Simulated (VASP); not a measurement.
Write the native input for VASP 6.6.1 that does the following.

- Task: relaxation of cell and atoms
- Functional: r2SCAN
- Potentials or basis: VASP PAW PBE potentials, release 64 (Pt)
- Cutoff: 600 eV
- k mesh: 18 × 18 × 18
- Occupations: gaussian, width 0.1 eV
- Spin: no spin polarisation
- Target pressure: -2 GPa
- Dipole correction: no
- Further INCAR settings: ALGO = Normal; EDIFF = 1e-07; IBRION = 2; EDIFFG = -0.008; NSW = 70; ISIF = 3

The system is Pt.

```
Pt
1.0
     0.00000    1.98274    1.98274
     1.98274    0.00000    1.98274
     1.98274    1.98274    0.00000
Pt
1
Direct
  0.00000 0.00000 0.00000
```

These files were run (other wordings do the same):

POSCAR

```
Pt
1.0
    0.0000000000      1.9827362815      1.9827362815
    1.9827362815      0.0000000000      1.9827362815
    1.9827362815      1.9827362815      0.0000000000
Pt
1
Direct
    0.0000000000      0.0000000000      0.0000000000
```

INCAR.step1

```
PREC = Accurate
ENCUT = 600
ISMEAR = 0
SIGMA = 0.1
LREAL = F
LASPH = T
NELM = 100
GGA = PE
ALGO = Normal
EDIFF = 1E-4
LWAVE = T
LCHARG = F
```

INCAR.step2

```
PREC = Accurate
ENCUT = 600
EDIFF = 1E-7
ISMEAR = 0
SIGMA = 0.1
LREAL = F
LASPH = T
NELM = 100
ALGO = Normal
ISIF = 3
LWAVE = F
LCHARG = F
METAGGA = R2SCAN
LMIXTAU = T
IBRION = 2
NSW = 70
EDIFFG = -0.008
PSTRESS = -20.0
ISTART = 1
```

KPOINTS

```
regular mesh
0
Gamma
  18 18 18
```

Potentials or basis: VASP PAW PBE potentials, release 64 (Pt).

Launch:

```sh
$ cat potpaw_PBE.64/Pt/POTCAR > POTCAR
$ cp INCAR.step1 INCAR
$ mpirun -np 1 vasp_std > vasp.out
$ cp INCAR.step2 INCAR
$ mpirun -np 1 vasp_std > vasp.out
```

Results of the run:

| Item | Value |
| --- | --- |
| Relaxed volume | 15.45 Å³/atom |
| Relaxed cell | a = 2.796 Å, b = 2.796 Å, c = 2.796 Å, α = 60.00°, β = 60.00°, γ = 60.00° |
| Space group after relaxing (to 0.1 Å) | Fm-3m (No. 225) |
| Energy change on relaxing (the run minimises the enthalpy) | -2.8 meV/atom |
| Ionic steps | 3 |
| Pressure after relaxing | -2.0 GPa |
| Band gap on the k mesh | zero (bands 5 and 6 overlap by 2.28 eV) |

Caveat: the cell is relaxed towards a set pressure, so the run minimises the enthalpy, not the energy; the PAW data sets were made with another functional, which shifts forces and pressure a little; spin-orbit coupling is left out, which moves the levels of the heavy elements.

It took 3 min on 1 thread of Intel(R) Xeon(R) Platinum 8259CL CPU @ 2.50GHz (Skylake/Cascade Lake) (shared host), peak memory 0.18 GiB.
